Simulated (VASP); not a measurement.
The system is LiNbO3.

```
CELL_PARAMETERS angstrom
2.60271 1.50267 4.55878
-2.60271 1.50267 4.55878
0.00000 -3.00535 4.55878
ATOMIC_POSITIONS crystal
Li 0.75000 0.75000 0.75000
Li 0.25000 0.25000 0.25000
Nb 0.50000 0.50000 0.50000
Nb 0.00000 0.00000 0.00000
O 0.62152 0.87848 0.25000
O 0.25000 0.62152 0.87848
O 0.87848 0.25000 0.62152
O 0.75000 0.37848 0.12152
O 0.37848 0.12152 0.75000
O 0.12152 0.75000 0.37848
```

| Item | Value |
| --- | --- |
| Program | VASP 6.6.1 |
| Task | relaxation of the atoms |
| Functional | PBE |
| Potentials or basis | VASP PAW PBE potentials, release 64 (Li_sv, Nb_sv, O) |
| Cutoff | 520 eV |
| k mesh | 7 × 7 × 7 |
| Occupations | fermi-dirac, width 0.02 eV |
| Spin | no spin polarisation |

At the start: pressure -0.2 GPa; volume 10.70 Å³/atom.

**Question.** How do energy, volume and symmetry change on relaxing?

**Answer.** Over 3 steps the energy falls by 3.4 meV/atom at a fixed cell; space group R-3c (No. 167, to 0.1 Å) before and after.

The path:
```tsv
step	energy change (eV)	largest force (eV/Å)	pressure (GPa)
1	0.0000	0.3216	-0.18
2	-0.0232	0.1764	0.83
3	-0.0338	0.0101	2.07
```

Final structure:
```
CELL_PARAMETERS angstrom
2.60271 1.50267 4.55878
-2.60271 1.50267 4.55878
0.00000 -3.00535 4.55878
ATOMIC_POSITIONS crystal
Li 0.75000 0.75000 0.75000
Li 0.25000 0.25000 0.25000
Nb 0.50000 0.50000 0.50000
Nb 0.00000 0.00000 0.00000
O 0.62812 0.87188 0.25000
O 0.25000 0.62812 0.87188
O 0.87188 0.25000 0.62812
O 0.75000 0.37188 0.12812
O 0.37188 0.12812 0.75000
O 0.12812 0.75000 0.37188
```

Caveat: the cutoff is under 1.25 times the usual one of these potentials, so pressure, stress and relaxed cells hold a basis-set (Pulay) error.

The PBE relaxation behind this (10 atoms in its input) needed 4.4 min on 2 MPI ranks of Intel Xeon Platinum 8124M (Skylake/Cascade Lake). Command: `mpirun -np 2 vasp_std > vasp.out`. The host was shared, so the time is rough.
